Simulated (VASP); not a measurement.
Runs of VASP 6.6.1 on AsAu. The structure is that of space group F-43m (No. 216), or close to it. The cells are those of the table. 

```csv
cell,gap on the mesh (eV),pressure (GPa)
"a = 4.057 Å, angles 60.0°, 2 atoms",none,0.0
"a = 4.083 Å, angles 60.0°, 2 atoms",none,-1.6
"a = 4.029 Å, angles 60.0°, 2 atoms",none,1.9
"a = 4.002 Å, angles 60.0°, 2 atoms",none,4.0
"a = 3.933 Å, angles 60.0°, 2 atoms",none,10.3
"a = 3.647 Å, angles 60.0°, 2 atoms",none,(b)
"a = 4.117, b = 4.057, c = 4.057 Å, angles 59.0, 59.5, 59.5°, 2 atoms",none,(a)
```

Alike in all rows: task single point; level PBEsol; potentials or basis VASP PAW PBE potentials, release 64 (Au, As); no spin polarisation; k mesh 10 × 10 × 10; cutoff (eV) 520; smearing gaussian 0.05 eV.

Question: Fill in the values left out.

Answer: (a) 0.1; (b) 62.8.

Caveats: the PAW data sets were made with another functional, which shifts forces and pressure a little; spin-orbit coupling is left out, which moves the levels of the heavy elements.

A k mesh can miss the band edges, and the runs leave out spin-orbit coupling on As, Au.

A gap of «none» marks levels without a gap at the run's occupations.

Run times: 7 timed runs behind this (PBEsol single point; inputs of 2 atoms) needed 27 to 87 s of wall time each (median 43 s), on one MPI rank of Intel Xeon Platinum 8488C (Sapphire Rapids). Launch command: `mpirun -np 1 vasp_std > vasp.out`. The hosts were shared, so the times are rough.
